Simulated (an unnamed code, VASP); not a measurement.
# One calculation of AlN, two programs

The input INCAR:

```
  ALGO = Normal
  DIPOL = 0.5 0.5 0.374
  EDIFF = 1E-6
  ENCUT = 520
  GGA = PE
  GGA_COMPAT = F
  IDIPOL = 3
  ISIF = 2
  ISMEAR = 0
  IVDW = 12
  LASPH = T
  LCHARG = F
  LDIPOL = T
  LREAL = F
  LWAVE = F
  NBANDS = 16
  NELM = 120
  NELMDL = -8
  PREC = Accurate
  SIGMA = 0.05
```

File KPOINTS:

```
k-points
0
Gamma
  9 9 1
```

The input POSCAR:

```
AlN
1.0
    3.1214342214      0.0000000000      0.0000000000
   -1.5607171107      2.7032413320      0.0000000000
    0.0000000000      0.0000000000     17.5000000000
Al N
2 2
Direct
    0.3333333333      0.6666666667      0.2571428571
    1.0000000000      1.0000000000      0.4914285714
    0.6666666667      0.3333333333      0.2571428571
    0.6666666667      1.3333333333      0.4914285714
```

Input for the unnamed code:

```yaml
crystal:
  lattice:
    - [3.1214342214, 0.0, 0.0]
    - [-1.5607171107, 2.703241332, 0.0]
    - [0.0, 0.0, 17.5]
  atoms:
    - { symbol: Al, position: [0.3333333333, 0.6666666667, 0.2571428571] }
    - { symbol: "N", position: [0.6666666667, 0.3333333333, 0.2571428571] }
    - { symbol: Al, position: [1.0, 1.0, 0.4914285714] }
    - { symbol: "N", position: [0.6666666667, 1.3333333333, 0.4914285714] }
basis:
  ecutwfc: 420
kpoints:
  mp_grid: { grid: [9, 9, 1] }
hamiltonian:
  xc: pbe
  dispersion: d3bj
scf:
  occupations: { method: gaussian, width: 0.05 }
output:
  forces: true
  eigenvalues: true
efield:
  axis: 3
  dipole_correction: true
  ramp_width: 0.04
```

Alike in both runs: task single point; functional PBE; dispersion D3(BJ); k mesh 9 × 9 × 1; occupations gaussian, width 0.05 eV; no spin polarisation.

|  | VASP | unnamed code |
| --- | --- | --- |
| version | VASP 6.6.1 | unnamed code |
| potentials or method | VASP PAW PBE potentials, release 64 (Al, N) | scalar-relativistic, plane waves, PAW |
| plane-wave cutoff (eV) | 520 | 420 |
| valence electrons in the cell | 16 | 16 |

|  | VASP | unnamed code | unnamed code less VASP |
| --- | --- | --- | --- |
| gap on the k mesh at the Fermi level (eV) | 2.39 | 2.39 | 0.000 |
| least direct gap on the mesh (eV) | 3.23 | 3.23 | 0.000 |
| rms of the force components (eV/Å) | 0.031 | 0.031 | 0.0000 |

How long it took:

- unnamed code: 0.84 s of wall time on 4 threads of an Arm Neoverse V1, started by `dft run input.yaml --threads 4 --pin off --max-ram 12288MiB --backend cpu --events-out ev --progress --plain --runs-dir out`.

Each run was timed once on a host shared with other jobs, which can slow it. A run may also have computed things that aren't shown. The unnamed code was a development build.
